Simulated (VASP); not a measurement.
Crystal: MnO2.

```
Mn O
1.0
     4.40000    0.00000    0.00000
     0.00000    4.40000    0.00000
     0.00000    0.00000    2.87000
Mn O
2 4
Direct
  0.00000 0.00000 0.00000
  0.50000 0.50000 0.50000
  0.30300 0.30300 0.00000
  0.19700 0.80300 0.50000
  0.69700 0.69700 0.00000
  0.80300 0.19700 0.50000
```

Base run:

| Property | Result |
| --- | --- |
| Program | VASP 6.6.1 |
| Functional | PBE |
| Potentials or basis | VASP PAW PBE potentials, release 64 (Mn_pv, O) |
| Cutoff | 520 eV |
| k mesh | 5 × 5 × 8 |
| Occupations | gaussian, width 0.05 eV |
| Spin | collinear spin, ferromagnetic start |
| Starting moments | [1.0, 1.0, 0.0, 0.0, 0.0, 0.0] μB |
| Fixed moment | 2 μB |
| Hubbard terms | Mn d U = 5.9 eV |

Its results: pressure 9.4 GPa; site moments Mn +1.22; O -0.10 μB; largest force 0.186 eV/Å.

Question: The run is repeated on the same cell with these changes: fixed moment from 2 μB to 6 μB; moments at the start from [1.0, 1.0, 0.0, 0.0, 0.0, 0.0] to [3.0, 3.0, 0.0, 0.0, 0.0, 0.0]. What comes out?

Answer: Pressure 15.8 GPa; site moments Mn +3.23; O -0.13 μB; largest force 0.204 eV/Å.

Caveats: the total moment is fixed, so each spin has its own Fermi level and the state may be an excited one; the run started ferromagnetic, and an antiferromagnetic order may lie lower in energy; the cell stands under pressure (at least some runs); the stress differs along the axes, from 14 to 19 GPa (at least some runs).

Of two timed runs behind this (PBE+U single point; inputs of 6 atoms), the shorter took 1.9 min of wall time and the longer 2.1 min, on one MPI rank of AMD EPYC 9R45 (Zen 5). Launch command: `mpirun -np 1 vasp_std > vasp.out`. The hosts were shared with other jobs.
